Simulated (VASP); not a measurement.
# Si7Mo in VASP: notebook

The runs below take Si7Mo through single point, with PBE.

All numbers are computed with VASP 6.6.1; they aren't measurements. Logs are shortened: lines on timing, memory, paths and dates and some standing lists are left out, and cuts for length are marked.

## Step 1: The cell of the first run

The structure is tetragonal, space group P4/mmm (No. 123). Conventional cell: a = 3.652 Å, b = 3.652 Å, c = 9.410 Å, α = 90.00°, β = 90.00°, γ = 90.00°. Within 3.5 Å of Si (site symmetry 2mm) lie 8 Si at 2.48 to 3.41 Å and 2 Mo at 2.58 Å. Within 3.2 Å of Si (site symmetry 4mm) lie 9 Si at 2.42 to 2.85 Å. Within 3.8 Å of Si (site symmetry 4/mmm) lie 20 Si at 2.85 to 3.65 Å. Mo (site symmetry 4/mmm) has 8 Si at 2.58 Å within 3.4 Å.

## Step 2: Single point, PBE

INCAR reads:

```
PREC     = Accurate       # precision mode
ENCUT    = 500            # plane-wave cutoff, eV
EDIFF    = 1E-6           # SCF threshold, eV
ISMEAR   = 0              # smearing method
SIGMA    = 0.2            # smearing width, eV
LREAL    = False          # projectors in reciprocal space
LASPH    = True           # aspherical terms in the spheres
NELM     = 120            # most SCF steps
ALGO     = Normal         # electronic algorithm
ISIF     = 2              # what is computed and relaxed
LWAVE    = False          # write WAVECAR
LCHARG   = False          # write CHGCAR
GGA      = PE             # functional
NBANDS   = 31             # bands
GGA_COMPAT= False
```

KPOINTS reads:

```
regular mesh
0
Gamma
  4 4 2
```

POSCAR reads:

```
Si7Mo
1.0
    3.6515158322      0.0000000000      0.0000000000
    0.0000000000      3.6515158322      0.0000000000
    0.0000000000      0.0000000000      9.4096990817
Si Mo
7 1
Direct
    0.0000000000      0.5000000000      0.8064774391
    0.5000000000      0.0000000000      0.8064774391
    0.0000000000      0.5000000000      0.1935225609
    0.5000000000      0.0000000000      0.1935225609
    0.5000000000      0.5000000000      0.3712965688
    0.5000000000      0.5000000000      0.6287034312
    0.0000000000      0.0000000000      0.5000000000
    0.0000000000      0.0000000000      0.0000000000
```

Potentials or basis: VASP PAW PBE potentials, release 64 (Si, Mo_sv).

Launch:

```sh
> cat potpaw_PBE.64/Si/POTCAR potpaw_PBE.64/Mo_sv/POTCAR > POTCAR
> mpirun -np 1 vasp_std > vasp.out
```

OUTCAR:

```text
PREC = Accurate
   ENCUT = 500
   EDIFF = 1E-6
   ISMEAR = 0
   LREAL = False
   LASPH = True
   NELM = 120
   ISIF = 2
   GGA = PE

 ion  position               nearest neighbor table
   1  0.000  0.500  0.806-   6 2.48   6 2.48   8 2.58   8 2.58   2 2.58   2 2.58   2 2.58   2 2.58

   2  0.500  0.000  0.806-   6 2.48   6 2.48   8 2.58   8 2.58   1 2.58   1 2.58   1 2.58   1 2.58

   3  0.000  0.500  0.194-   5 2.48   5 2.48   8 2.58   8 2.58   4 2.58   4 2.58   4 2.58   4 2.58

   4  0.500  0.000  0.194-   5 2.48   5 2.48   8 2.58   8 2.58   3 2.58   3 2.58   3 2.58   3 2.58

   5  0.500  0.500  0.371-   6 2.42   4 2.48   3 2.48   4 2.48   3 2.48   7 2.85   7 2.85   7 2.85
                             7 2.85
   6  0.500  0.500  0.629-   5 2.42   2 2.48   1 2.48   2 2.48   1 2.48   7 2.85   7 2.85   7 2.85
                             7 2.85
   7  0.000  0.000  0.500-   5 2.85   6 2.85   5 2.85   6 2.85   5 2.85   6 2.85   5 2.85   6 2.85

   8  0.000  0.000  0.000-   1 2.58   2 2.58   3 2.58   4 2.58   1 2.58   3 2.58   2 2.58   4 2.58

  LATTYP: Found a simple tetragonal cell.
 ALAT       =     3.6515158322
 C/A-ratio  =     2.5769295586

  Lattice vectors:

 A1 = (   3.6515158322,   0.0000000000,   0.0000000000)
 A2 = (   0.0000000000,   3.6515158322,   0.0000000000)
 A3 = (   0.0000000000,   0.0000000000,   9.4096990817)

Analysis of symmetry for initial positions (statically):
=====================================================================
 Subroutine PRICEL returns:
 Original cell was already a primitive cell.

 Routine SETGRP: Setting up the symmetry group for a
 simple tetragonal supercell.

 Subroutine GETGRP returns: Found 16 space group operations
 (whereof 16 operations were pure point group operations)
 out of a pool of 16 trial point group operations.

The static configuration has the point symmetry D_4h.

Analysis of symmetry for dynamics (positions and initial velocities):
=====================================================================
 Subroutine PRICEL returns:
 Original cell was already a primitive cell.

 Routine SETGRP: Setting up the symmetry group for a
 simple tetragonal supercell.

 Subroutine GETGRP returns: Found 16 space group operations
 (whereof 16 operations were pure point group operations)
 out of a pool of 16 trial point group operations.

The dynamic configuration has the point symmetry D_4h.

[... 101 lines left out ...]
   IBRION =     -1    ionic relax: 0-MD 1-quasi-New 2-CG
   NFREE  =      0    steps in history (QN), initial steepest desc. (CG)
   ISIF   =      2    stress and relaxation
   ISYM   =      2    0-nonsym 1-usesym 2-fastsym
   POTIM  = 0.5000    time-step for ionic-motion
   TEBEG  =    0.0;   TEEND  =   0.0 temperature during run
   PSTRESS=    0.0 pullay stress
   NELECT =      42.0000    total number of electrons
   NUPDOWN=      -1.0000    fix difference up-down
   EMIN   =  10.00;   EMAX   =-10.00  energy-range for DOS
   EFERMI =   0.00;   METHOD = LEGACY
   ISMEAR =     0;   SIGMA  =   0.20  broadening in eV -4-tet -1-fermi 0-gaus
   EFERMI_NEDOS =   21; number of points for ismear=-14 and -15
   IALGO  =     38    algorithm
   IMIX   =      4    mixing-type and parameters
     AMIX     =   0.40;   BMIX     =  1.00
     AMIX_MAG =   1.60;   BMIX_MAG =  1.00
  volume/ion in A,a.u.               =      15.68       105.83
  Fermi-wavevector in a.u.,A,eV,Ry     =   1.136712  2.148075 17.580290  1.292115
  Thomas-Fermi vector in A             =   2.273417
   LORBIT       =      0    0 simple, 1 ext, 2 COOP (PROOUT), +10 PAW based schemes
   GGA     = PE    functional components
   LHFCALC =     F    Hartree Fock is set to
   AEXX    =    0.0000 exact exchange contribution
   IVDW    =     0    specifies the selected vdW correction
   LEPSILON=     F    determine dielectric tensor
   LRPA    =     F    only Hartree local field effects (RPA)
 non-spin polarized calculation
 Gauss-broadening in eV      SIGMA  =   0.20
  energy-cutoff  :      500.00
  volume of cell :      125.46
 maximum number of plane-waves:      3219
 NGX is ok and might be reduce to    28

 number of electron      41.9999999 magnetization

 Free energy of the ion-electron system (eV)
  ---------------------------------------------------
  ext. energy  EPLUGINS =         0.00000000
  ---------------------------------------------------
  free energy    TOTEN  =       -46.09767067 eV

  energy without entropy =      -46.02412136  energy(sigma->0) =      -46.06089601

 E-fermi :   9.2694     XC(G=0): -11.0450

 val. band max:        9.1984279223   @ k =   0.5000   0.0000   0.5000
 cond. band min:       9.2705417546   @ k =   0.5000   0.2500   0.5000
 fundamental gap:      0.0721138323
 Fermi energy:         9.2693651665

 k-point     1 :       0.0000    0.0000    0.0000
  band No.  band energies     occupation
      1     -51.6276      2.00000
      2     -25.8741      2.00000
      3     -25.7139      2.00000
      4     -25.7139      2.00000
      5      -4.3014      2.00000
      6      -3.3972      2.00000
[... 397 lines left out ...]
     30      14.4046      0.00000
     31      14.4046      0.00000

------------------------ aborting loop because EDIFF is reached ----------------------------------------

  FORCE on cell =-STRESS in cart. coord.  units (eV):
  Direction    XX          YY          ZZ          XY          YZ          ZX
  --------------------------------------------------------------------------------------
  -------------------------------------------------------------------------------------
  Total       -0.4443451     -0.4443451     -0.2810701      0.0000000     -0.0000000      0.0000000
  in kB       -5.6742558     -5.6742558     -3.5892450      0.0000000     -0.0000000      0.0000000
  external PRESSURE =      -4.9792522 kB  Pullay stress =       0.0000000 kB

 VOLUME and BASIS-vectors are now :
 -----------------------------------------------------------------------------
  energy-cutoff  :      500.00
  volume of cell :      125.46
      direct lattice vectors                 reciprocal lattice vectors
     3.651515832  0.000000000  0.000000000     0.273858870  0.000000000  0.000000000
     0.000000000  3.651515832  0.000000000     0.000000000  0.273858870  0.000000000
     0.000000000  0.000000000  9.409699082     0.000000000  0.000000000  0.106273324

 POSITION                                       TOTAL-FORCE (eV/Angst)
 -----------------------------------------------------------------------------------
      0.00000      1.82576      7.58871        -0.000000      0.000000     -0.033675
      1.82576      0.00000      7.58871        -0.000000     -0.000000     -0.033675
      0.00000      1.82576      1.82099         0.000000      0.000000      0.033675
      1.82576      0.00000      1.82099        -0.000000     -0.000000      0.033675
      1.82576      1.82576      3.49379        -0.000000      0.000000      0.031576
      1.82576      1.82576      5.91591        -0.000000     -0.000000     -0.031576
      0.00000      0.00000      4.70485        -0.000000      0.000000      0.000000
      0.00000      0.00000      0.00000        -0.000000      0.000000      0.000000
 -----------------------------------------------------------------------------------
    total drift:                               -0.000000     -0.000000     -0.000000

  FREE ENERGIE OF THE ION-ELECTRON SYSTEM (eV)
  ---------------------------------------------------
  free  energy   TOTEN  =       -46.0976706715 eV

  energy  without entropy=      -46.0241213574  energy(sigma->0) =      -46.06089601
```

OSZICAR:

```text
N       E                     dE             d eps       ncg     rms          rms(c)
DAV:   1     0.176328426990E+03    0.17633E+03   -0.18306E+04   784   0.118E+03
DAV:   2    -0.380086355745E+02   -0.21434E+03   -0.20703E+03   890   0.252E+02
DAV:   3    -0.472679361095E+02   -0.92593E+01   -0.89535E+01   953   0.438E+01
DAV:   4    -0.474251725603E+02   -0.15724E+00   -0.15655E+00   922   0.578E+00
DAV:   5    -0.474281806948E+02   -0.30081E-02   -0.30068E-02   978   0.739E-01    0.189E+01
DAV:   6    -0.474854011708E+02   -0.57220E-01   -0.18631E+01   849   0.161E+01    0.925E+00
DAV:   7    -0.468088494449E+02    0.67655E+00   -0.22698E+01   862   0.171E+01    0.754E+00
DAV:   8    -0.461791523590E+02    0.62970E+00   -0.19595E+00   900   0.573E+00    0.374E+00
DAV:   9    -0.460972087132E+02    0.81944E-01   -0.46622E-01   905   0.310E+00    0.108E+00
DAV:  10    -0.460981215773E+02   -0.91286E-03   -0.13922E-02   871   0.554E-01    0.531E-01
DAV:  11    -0.460980747884E+02    0.46789E-04   -0.28252E-03   909   0.267E-01    0.147E-01
DAV:  12    -0.460976620078E+02    0.41278E-03   -0.10906E-03   856   0.151E-01    0.593E-02
DAV:  13    -0.460976721601E+02   -0.10152E-04   -0.15836E-04   956   0.526E-02    0.367E-02
DAV:  14    -0.460976693283E+02    0.28318E-05   -0.14183E-05   879   0.167E-02    0.169E-02
DAV:  15    -0.460976708213E+02   -0.14930E-05   -0.19061E-06   714   0.701E-03    0.257E-03
DAV:  16    -0.460976706715E+02    0.14972E-06   -0.42389E-07   554   0.312E-03
   1 F= -.46097671E+02 E0= -.46060896E+02  d E =-.735493E-01
```

stdout:

```text
POSCAR found type information on POSCAR SiMo
 POSCAR found :  2 types and       8 ions
 scaLAPACK will be used
 LDA part: xc-table for (Slater+PW92), standard interpolation
 POSCAR, INCAR and KPOINTS ok, starting setup
 FFT: planning ... GRIDC
 FFT: planning ... GRID_SOFT
 FFT: planning ... GRID
 WAVECAR not read
 entering main loop
```

Run time: 63 s. Hardware: 1 thread of Intel Xeon 8481C, shared host; peak memory 0.23 GiB.

Results:

* Free energy: -46.0977 eV
* Pressure: -0.5 GPa
* Largest force: 0.034 eV/Å
* Band gap on the k mesh: zero (bands 21 and 22 overlap by 1.56 eV)

Forces in eV/Å, atoms in the order of the input:
```
Si   0.000  0.000 -0.034
Si   0.000  0.000 -0.034
Si   0.000  0.000  0.034
Si   0.000  0.000  0.034
Si   0.000  0.000  0.032
Si   0.000  0.000 -0.032
Si   0.000  0.000  0.000
Mo   0.000  0.000  0.000
```

Stress tensor (GPa, compression positive):
```
-0.57  0.00  0.00
 0.00 -0.57  0.00
 0.00  0.00 -0.36
```

Levels at points of the mesh, in eV from the Fermi level:
| k point | band 19 | band 20 | band 21 | band 22 | band 23 | band 24 |
| --- | --- | --- | --- | --- | --- | --- |
| (0.00, 0.00, 0.00) | -0.75 | -0.75 | -0.48 | -0.48 | -0.47 | 0.18 |
| (0.50, 0.00, 0.00) | -0.41 | -0.38 | -0.19 | 0.43 | 0.90 | 1.70 |
| (0.50, 0.50, 0.00) | -2.31 | -1.51 | -0.48 | -0.48 | -0.13 | 0.47 |
| (0.00, 0.00, 0.50) | -1.89 | -1.23 | -0.46 | 0.18 | 1.34 | 1.34 |
| (0.50, 0.00, 0.50) | -0.07 | 0.19 | 0.50 | 0.53 | 0.78 | 0.85 |
| (0.50, 0.50, 0.50) | -2.84 | -1.12 | -1.12 | -1.06 | 0.47 | 0.73 |

Caveat: the k points lie up to 0.43 Å⁻¹ apart, too coarse for converged energies and pressures of a metal.

## Step 3: Single point, PBE

This run uses another cell than the first one, of 15.36 Å³/atom.

INCAR reads:

```
PREC = Accurate ; ENCUT = 500
EDIFF = 1E-6 ; ISMEAR = 0
SIGMA = 0.2 ; LREAL = False
LASPH = True ; NELM = 120
ALGO = Normal ; ISIF = 2
LWAVE = False ; LCHARG = False
GGA = PE ; NBANDS = 31
GGA_COMPAT = False
```

KPOINTS reads:

```
regular mesh
0
Gamma
  3 3 5
```

POSCAR reads:

```
Si7Mo
1.0
    6.3756682428      0.0000000000      0.0000000000
    0.0000000000      6.3756682428      0.0000000000
    0.0000000000      0.0000000000      3.0227851964
Si Mo
7 1
Direct
    0.2326477182      0.2326477182      0.5000000000
    0.7673522818      0.7673522818      0.5000000000
    0.2326477182      0.7673522818      0.5000000000
    0.7673522818      0.2326477182      0.5000000000
    0.0000000000      0.5000000000      0.0009438087
    0.5000000000      0.0000000000      0.9990561913
    0.5000000000      0.5000000000      0.5000000000
    0.0000000000      0.0000000000      0.0000000000
```

Potentials or basis: VASP PAW PBE potentials, release 64 (Si, Mo_sv).

Launch:

```sh
> cat potpaw_PBE.64/Si/POTCAR potpaw_PBE.64/Mo_sv/POTCAR > POTCAR
> mpirun -np 1 vasp_std > vasp.out
```

OUTCAR:

```text
PREC = Accurate
   ENCUT = 500
   EDIFF = 1E-6
   ISMEAR = 0
   LREAL = False
   LASPH = True
   NELM = 120
   ISIF = 2
   GGA = PE

 ion  position               nearest neighbor table
   1  0.233  0.233  0.500-   7 2.41   8 2.59   8 2.59   6 2.72   5 2.72   6 2.72   5 2.72   3 2.97
                             4 2.97
   2  0.767  0.767  0.500-   7 2.41   8 2.59   8 2.59   6 2.72   5 2.72   6 2.72   5 2.72   3 2.97
                             4 2.97
   3  0.233  0.767  0.500-   7 2.41   8 2.59   8 2.59   6 2.72   5 2.72   6 2.72   5 2.72   1 2.97
                             2 2.97
   4  0.767  0.233  0.500-   7 2.41   8 2.59   8 2.59   6 2.72   5 2.72   6 2.72   5 2.72   1 2.97
                             2 2.97
   5  0.000  0.500  0.001-   1 2.72   2 2.72   3 2.72   4 2.72   1 2.72   2 2.72   3 2.72   4 2.72
                             8 3.19   8 3.19
   6  0.500  0.000  0.999-   1 2.72   2 2.72   3 2.72   4 2.72   1 2.72   2 2.72   3 2.72   4 2.72
                             8 3.19   8 3.19
   7  0.500  0.500  0.500-   1 2.41   2 2.41   3 2.41   4 2.41
   8  0.000  0.000  0.000-   1 2.59   2 2.59   3 2.59   4 2.59   1 2.59   2 2.59   3 2.59   4 2.59
[... 191 lines left out ...]
  band No.  band energies     occupation
      1     -51.1086      2.00000
      2     -25.3204      2.00000
      3     -25.3204      2.00000
      4     -25.0397      2.00000
      5      -3.6962      2.00000
      6      -0.7440      2.00000
[... 295 lines left out ...]
     30      13.0346      0.00000
     31      13.3323      0.00000

------------------------ aborting loop because EDIFF is reached ----------------------------------------

  FORCE on cell =-STRESS in cart. coord.  units (eV):
  Direction    XX          YY          ZZ          XY          YZ          ZX
  --------------------------------------------------------------------------------------
  -------------------------------------------------------------------------------------
  Total        0.0746045      0.0746045     -0.1222886      0.0000000      0.0000000      0.0000000
  in kB        0.9727845      0.9727845     -1.5945494      0.0000000      0.0000000      0.0000000
  external PRESSURE =       0.1170065 kB  Pullay stress =       0.0000000 kB

 VOLUME and BASIS-vectors are now :
 -----------------------------------------------------------------------------
  energy-cutoff  :      500.00
  volume of cell :      122.87
      direct lattice vectors                 reciprocal lattice vectors
     6.375668243  0.000000000  0.000000000     0.156846304  0.000000000  0.000000000
     0.000000000  6.375668243  0.000000000     0.000000000  0.156846304  0.000000000
     0.000000000  0.000000000  3.022785196     0.000000000  0.000000000  0.330820728

 POSITION                                       TOTAL-FORCE (eV/Angst)
 -----------------------------------------------------------------------------------
      1.48328      1.48328      1.51139         0.002068      0.002068      0.000000
      4.89238      4.89238      1.51139        -0.002068     -0.002068      0.000000
      1.48328      4.89238      1.51139         0.002068     -0.002068      0.000000
      4.89238      1.48328      1.51139        -0.002068      0.002068      0.000000
      0.00000      3.18783      0.00285         0.000000      0.000000     -0.007545
      3.18783      0.00000      3.01993         0.000000      0.000000      0.007545
      3.18783      3.18783      1.51139         0.000000      0.000000      0.000000
      0.00000      0.00000      0.00000         0.000000      0.000000      0.000000
 -----------------------------------------------------------------------------------
    total drift:                               -0.000000     -0.000000      0.000000

  FREE ENERGIE OF THE ION-ELECTRON SYSTEM (eV)
  ---------------------------------------------------
  free  energy   TOTEN  =       -46.0335640298 eV

  energy  without entropy=      -45.9524064327  energy(sigma->0) =      -45.99298523
```

Wall time 24 s (1 thread of Intel Xeon 8481C, shared host); peak memory 0.22 GiB.

What came out:

```
Free energy            : -46.0336 eV
Pressure               : 0.0 GPa
Largest force          : 0.008 eV/Å
Band gap on the k mesh : zero (bands 21 and 22 overlap by 1.69 eV)
```

Forces on the atoms (eV/Å):
```
Si   0.002  0.002  0.000
Si  -0.002 -0.002  0.000
Si   0.002 -0.002  0.000
Si  -0.002  0.002  0.000
Si   0.000  0.000 -0.008
Si   0.000  0.000  0.008
Si   0.000  0.000  0.000
Mo   0.000  0.000  0.000
```

Caveat: the k points lie up to 0.42 Å⁻¹ apart, too coarse for converged energies and pressures of a metal.

The gap in the log of VASP goes by the Fermi energy; the results here count the filled bands.